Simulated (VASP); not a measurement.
# Na (Im-3m) in VASP: further runs, part 3 of 3

VASP 6.6.1. Earlier steps stand in the parts before.

### 5 Single point, PBEsol+D3(BJ)

This run uses another cell than the first one, of 39.26 Å³/atom.

Input file INCAR:

```
SYSTEM = Na
PREC = Accurate
ENCUT = 500
EDIFF = 1E-6
ISMEAR = 0
SIGMA = 0.1
LREAL = .FALSE.
LASPH = .TRUE.
NELM = 120
ALGO = Normal
ISIF = 2
LWAVE = .FALSE.
LCHARG = .FALSE.
GGA = PS
IVDW = 12
NBANDS = 10
GGA_COMPAT = .FALSE.
```

Input file KPOINTS:

```
Automatic mesh
0
G
  6 6 6
  0 0 0
```

Input file POSCAR:

```
Na
1.0
   -2.1410000000      2.1410000000      2.1410000000
    2.1410000000     -2.1410000000      2.1410000000
    2.1410000000      2.1410000000     -2.1410000000
Na
1
Direct
    0.0000000000      0.0000000000      0.0000000000
```

Potentials or basis: VASP PAW PBE potentials, release 64 (Na_pv).

Command:

```bash
cat potpaw_PBE.64/Na_pv/POTCAR > POTCAR
mpirun -np 1 vasp_std > vasp.out
```

OUTCAR:

```text
SYSTEM = Na
   PREC = Accurate
   ENCUT = 500
   EDIFF = 1E-6
   ISMEAR = 0
   LREAL = .FALSE.
   LASPH = .TRUE.
   NELM = 120
   ISIF = 2
   GGA = PS
   IVDW = 12
 IVDW          = 12

 ion  position               nearest neighbor table
   1  0.000  0.000  0.000-

  LATTYP: Found a body centered cubic cell.
 ALAT       =     4.2820000000

  Lattice vectors:

 A1 = (  -2.1410000000,   2.1410000000,   2.1410000000)
 A2 = (   2.1410000000,  -2.1410000000,   2.1410000000)
 A3 = (   2.1410000000,   2.1410000000,  -2.1410000000)

Analysis of symmetry for initial positions (statically):
=====================================================================
 Subroutine PRICEL returns:
 Original cell was already a primitive cell.

 Routine SETGRP: Setting up the symmetry group for a
 body centered cubic supercell.

 Subroutine GETGRP returns: Found 48 space group operations
 (whereof 48 operations were pure point group operations)
 out of a pool of 48 trial point group operations.

The static configuration has the point symmetry O_h .

Analysis of symmetry for dynamics (positions and initial velocities):
=====================================================================
 Subroutine PRICEL returns:
 Original cell was already a primitive cell.

 Routine SETGRP: Setting up the symmetry group for a
 body centered cubic supercell.

 Subroutine GETGRP returns: Found 48 space group operations
 (whereof 48 operations were pure point group operations)
 out of a pool of 48 trial point group operations.

The dynamic configuration has the point symmetry O_h .

 Subroutine INISYM returns: Found 48 space group operations
 (whereof 48 operations are pure point group operations),
 and found     1 'primitive' translations

----------------------------------------------------------------------------------------

                                     Primitive cell

  volume of cell :      39.2564

  direct lattice vectors                    reciprocal lattice vectors
    -2.141000000  2.141000000  2.141000000     0.000000000  0.233535731  0.233535731
     2.141000000 -2.141000000  2.141000000     0.233535731  0.000000000  0.233535731
     2.141000000  2.141000000 -2.141000000     0.233535731  0.233535731  0.000000000

  length of vectors
     3.708320779  3.708320779  3.708320779     0.330269398  0.330269398  0.330269398

  position of ions in fractional coordinates (direct lattice)
     0.000000000  0.000000000  0.000000000

  ion indices of the primitive-cell ions
   primitive index   ion index
                 1           1

----------------------------------------------------------------------------------------

 KPOINTS: Automatic mesh

Automatic generation of k-mesh.
 Grid dimensions read from file:
 generate k-points for:    6    6    6

 Generating k-lattice:

  Cartesian coordinates                     Fractional coordinates (reciprocal lattice)
     0.000000000  0.038922622  0.038922622     0.166666667  0.000000000  0.000000000
     0.038922622  0.000000000  0.038922622     0.000000000  0.166666667  0.000000000
     0.038922622  0.038922622  0.000000000     0.000000000  0.000000000  0.166666667

  Length of vectors
     0.055044900  0.055044900  0.055044900

  Shift w.r.t. Gamma in fractional coordinates (k-lattice)
     0.000000000  0.000000000  0.000000000

 Subroutine IBZKPT returns following result:
 ===========================================

 Found     16 irreducible k-points:

 Following reciprocal coordinates:
            Coordinates               Weight
  0.000000  0.000000  0.000000      1.000000
  0.166667  0.000000  0.000000     12.000000
  0.333333  0.000000  0.000000     12.000000
  0.500000  0.000000  0.000000      6.000000
  0.166667  0.166667  0.000000     24.000000
  0.333333  0.166667  0.000000     48.000000
[... 8 lines left out ...]
  0.500000  0.500000  0.333333     12.000000
  0.500000  0.500000  0.500000      1.000000
   k-points           NKPTS =     16   k-points in BZ     NKDIM =     16   number of bands    NBANDS=     10
   number of dos      NEDOS =    301   number of ions     NIONS =      1
   total plane-waves  NPLWV =  21952
   dimension x,y,z NGX =    28 NGY =   28 NGZ =   28
   dimension x,y,z NGXF=    56 NGYF=   56 NGZF=   56
   ions per type =               1
   NGX,Y,Z   is equivalent  to a cutoff of  12.55, 12.55, 12.55 a.u.
   NGXF,Y,Z  is equivalent  to a cutoff of  25.11, 25.11, 25.11 a.u.
 SYSTEM =  Na
   PREC   = accura    normal or accurate (medium, high low for compatibility)
   ISTART =      0    job   : 0-new  1-cont  2-samecut
   ICHARG =      2    charge: 1-file 2-atom 10-const
   ISPIN  =      1    spin polarized calculation?
   LNONCOLLINEAR =      F non collinear calculations
   LSORBIT =      F    spin-orbit coupling
   LASPH  =      T    aspherical Exc in radial PAW
   ENCUT  =  500.0 eV  36.75 Ry    6.06 a.u.   6.76  6.76  6.76*2*pi/ulx,y,z
   NELM   =    120;   NELMIN=  2; NELMDL= -5     # of ELM steps
   EDIFF  = 0.1E-05   stopping-criterion for ELM
   LREAL  =      F    real-space projection
   EDIFFG = 0.1E-04   stopping-criterion for IOM
   NSW    =      0    number of steps for IOM
   IBRION =     -1    ionic relax: 0-MD 1-quasi-New 2-CG
   NFREE  =      0    steps in history (QN), initial steepest desc. (CG)
   ISIF   =      2    stress and relaxation
   ISYM   =      2    0-nonsym 1-usesym 2-fastsym
   POTIM  = 0.5000    time-step for ionic-motion
   TEBEG  =    0.0;   TEEND  =   0.0 temperature during run
   PSTRESS=    0.0 pullay stress
   NELECT =       7.0000    total number of electrons
   NUPDOWN=      -1.0000    fix difference up-down
   EMIN   =  10.00;   EMAX   =-10.00  energy-range for DOS
   EFERMI =   0.00;   METHOD = LEGACY
   ISMEAR =     0;   SIGMA  =   0.10  broadening in eV -4-tet -1-fermi 0-gaus
   EFERMI_NEDOS =   21; number of points for ismear=-14 and -15
   IALGO  =     38    algorithm
   IMIX   =      4    mixing-type and parameters
     AMIX     =   0.40;   BMIX     =  1.00
     AMIX_MAG =   1.60;   BMIX_MAG =  1.00
  volume/ion in A,a.u.               =      39.26       264.91
  Fermi-wavevector in a.u.,A,eV,Ry     =   0.921448  1.741284 11.552251  0.849066
  Thomas-Fermi vector in A             =   2.046866
   LORBIT       =      0    0 simple, 1 ext, 2 COOP (PROOUT), +10 PAW based schemes
   GGA     = PS    functional components
   LHFCALC =     F    Hartree Fock is set to
   AEXX    =    0.0000 exact exchange contribution
   IVDW    =    12    specifies the selected vdW correction
   LEPSILON=     F    determine dielectric tensor
   LRPA    =     F    only Hartree local field effects (RPA)
 non-spin polarized calculation
 Gauss-broadening in eV      SIGMA  =   0.10
  energy-cutoff  :      500.00
  volume of cell :       39.26
 maximum number of plane-waves:      1006
   NGX = 13   NGY = 13   NGZ = 13

 number of electron       7.0000011 magnetization

 Free energy of the ion-electron system (eV)
  ---------------------------------------------------
  ext. energy  EPLUGINS =         0.00000000
  ---------------------------------------------------
  free energy    TOTEN  =        -1.36515795 eV

  energy without entropy =       -1.35277458  energy(sigma->0) =       -1.35896626

 E-fermi :   0.1740     XC(G=0):  -6.3524

 val. band max:       -0.2581034139   @ k =   0.1667   0.1667   0.1667
 cond. band min:       0.1851173817   @ k =   0.3333   0.1667   0.0000
 fundamental gap:      0.4432207956
 Fermi energy:         0.1739938366

 k-point     1 :       0.0000    0.0000    0.0000
  band No.  band energies     occupation
      1     -24.6852      2.00000
      2     -24.6852      2.00000
      3     -24.6852      2.00000
      4      -3.0100      2.00000
      5      11.5135      0.00000
      6      11.5135      0.00000
      7      11.5135      0.00000
      8      12.4850      0.00000
      9      12.4850      0.00000
     10      13.0033      0.00000
[... 183 lines left out ...]
 k-point    16 :       0.5000    0.5000    0.5000
  band No.  band energies     occupation
      1     -24.7066      2.00000
      2     -24.7066      2.00000
      3     -24.7066      2.00000
      4       4.5691      0.00000
      5       4.5691      0.00000
      6       4.8451      0.00000
      7       4.8452      0.00000
      8       4.8452      0.00000
      9       7.4458      0.00000
     10      18.9822      0.00000

------------------------ aborting loop because EDIFF is reached ----------------------------------------

 Edisp (eV)   -0.14508

 E8    (eV) :    -0.1025

  FORCE on cell =-STRESS in cart. coord.  units (eV):
  Direction    XX          YY          ZZ          XY          YZ          ZX
  --------------------------------------------------------------------------------------
  -------------------------------------------------------------------------------------
  Total      -0.26713    -0.26713    -0.26713     0.00000    -0.00000     0.00000
  in kB     -10.90242   -10.90242   -10.90242     0.00000    -0.00000     0.00000
  external pressure =      -10.90 kB  Pullay stress =        0.00 kB

 VOLUME and BASIS-vectors are now :
 -----------------------------------------------------------------------------
  energy-cutoff  :      500.00
  volume of cell :       39.26
      direct lattice vectors                 reciprocal lattice vectors
    -2.141000000  2.141000000  2.141000000     0.000000000  0.233535731  0.233535731
     2.141000000 -2.141000000  2.141000000     0.233535731  0.000000000  0.233535731
     2.141000000  2.141000000 -2.141000000     0.233535731  0.233535731  0.000000000

 POSITION                                       TOTAL-FORCE (eV/Angst)
 -----------------------------------------------------------------------------------
      0.00000      0.00000      0.00000         0.000000     -0.000000      0.000000
 -----------------------------------------------------------------------------------
    total drift:                               -0.000000     -0.000000     -0.000000

  FREE ENERGIE OF THE ION-ELECTRON SYSTEM (eV)
  ---------------------------------------------------
  free  energy   TOTEN  =        -1.5102330763 eV

  energy  without entropy=       -1.4978497054  energy(sigma->0) =       -1.50404139
```

OSZICAR:

```text
N       E                     dE             d eps       ncg     rms          rms(c)
DAV:   1     0.299064294800E+02    0.29906E+02   -0.35758E+03   320   0.553E+02
DAV:   2    -0.659868337000E+00   -0.30566E+02   -0.30302E+02   324   0.154E+02
DAV:   3    -0.136084933578E+01   -0.70098E+00   -0.70056E+00   400   0.257E+01
DAV:   4    -0.136694458804E+01   -0.60953E-02   -0.60948E-02   378   0.244E+00
DAV:   5    -0.136702341930E+01   -0.78831E-04   -0.78831E-04   378   0.263E-01    0.232E-01
DAV:   6    -0.136555494935E+01    0.14685E-02   -0.27328E-03   388   0.755E-01    0.142E-01
DAV:   7    -0.136521207351E+01    0.34288E-03   -0.25324E-03   364   0.650E-01    0.458E-02
DAV:   8    -0.136515767853E+01    0.54395E-04   -0.20484E-04   378   0.247E-01    0.218E-03
DAV:   9    -0.136515794771E+01   -0.26918E-06   -0.74015E-07   258   0.959E-03
   1 F= -.15102331E+01 E0= -.15040414E+01  d E =-.123834E-01
```

stdout:

```text
POSCAR found type information on POSCAR Na
 POSCAR found :  1 types and       1 ions
 scaLAPACK will be used
 -----------------------------------------------------------------------------
|                                                                             |
|                                                                             |
|     You enforced a specific xc type in the INCAR file but a different       |
|     I HOPE YOU KNOW WHAT YOU ARE DOING!                                     |
|                                                                             |
 -----------------------------------------------------------------------------

 LDA part: xc-table for (Slater+PW92), standard interpolation
 POSCAR, INCAR and KPOINTS ok, starting setup
 FFT: planning ... GRIDC
 FFT: planning ... GRID_SOFT
 FFT: planning ... GRID
 WAVECAR not read
 entering main loop
```

It took 4.4 s on 1 thread of Intel Xeon 8481C, shared host; peak memory 0.15 GiB.

Results:

```yaml
Free_energy: -1.5102 eV
Pressure: -1.1 GPa
Band_gap_on_the_k_mesh: zero (an odd number of electrons rules out a gap without spin polarisation)
Dispersion_energy_per_atom: -0.145 eV
```

Caveat: the PAW data sets were made with another functional, which shifts forces and pressure a little.

### 6 The runs side by side

```tsv
cell	k mesh	gap on the mesh (eV)	pressure (GPa)
a = 2.324 Å, angles 109.5°, 1 atom	22 × 22 × 22	none	120.9
a = 2.187 Å, angles 109.5°, 1 atom	22 × 22 × 22	none	201.8
a = 3.708 Å, angles 109.5°, 1 atom	6 × 6 × 6	none	-1.1
```

Alike in all rows: task single point; level PBEsol+D3(BJ); potentials or basis VASP PAW PBE potentials, release 64 (Na_pv); no spin polarisation; cutoff (eV) 500; smearing gaussian 0.1 eV.

Caveats: the PAW data sets were made with another functional, which shifts forces and pressure a little; the cell stands under pressure (at least some runs).

Absolute energies hang on the potentials; compare differences alone.

The gap in the log of VASP goes by the Fermi energy; the results here count the filled bands.